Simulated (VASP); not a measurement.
**AcO: single point with PBE**

Crystal: AcO.

```
Ac O
1.0
     0.00000    2.66721    2.66721
     2.66721    0.00000    2.66721
     2.66721    2.66721    0.00000
Ac O
1 1
Direct
  0.50000 0.50000 0.50000
  0.00000 0.00000 0.00000
```

```json
{"Program": "VASP 6.6.1", "Task": "single point", "Functional": "PBE", "Potentials or basis": "VASP PAW PBE potentials, release 64 (Ac, O)", "Cutoff": "600 eV", "k mesh": "6 × 6 × 6", "Occupations": "gaussian, width 0.05 eV", "Spin": "no spin polarisation"}
```

The pressure is 2.0 GPa. The band gap on the k mesh is zero (an odd number of electrons rules out a gap without spin polarisation).

Levels at points of the mesh, in eV from the Fermi level:
| k point | band 6 | band 7 | band 8 | band 9 | band 10 | band 11 | band 12 | band 13 |
| --- | --- | --- | --- | --- | --- | --- | --- | --- |
| (0.00, 0.00, 0.00) | -4.69 | -4.69 | -4.69 | -0.94 | 1.04 | 1.04 | 1.04 | 2.04 |
| (0.50, 0.00, 0.00) | -6.59 | -5.82 | -5.82 | 1.20 | 2.76 | 3.99 | 3.99 | 4.18 |
| (0.50, 0.50, 0.00) | -4.19 | -4.19 | -3.63 | -2.32 | 2.75 | 3.99 | 4.49 | 5.02 |

Wall time 31 s on 1 thread of Intel Xeon 8259CL, on a shared host, peak memory 0.18 GiB.

Caveat: spin-orbit coupling is left out, which moves the levels of the heavy elements; an odd number of electrons without spin polarisation forces a metal; a magnetic or distorted state may lie lower.
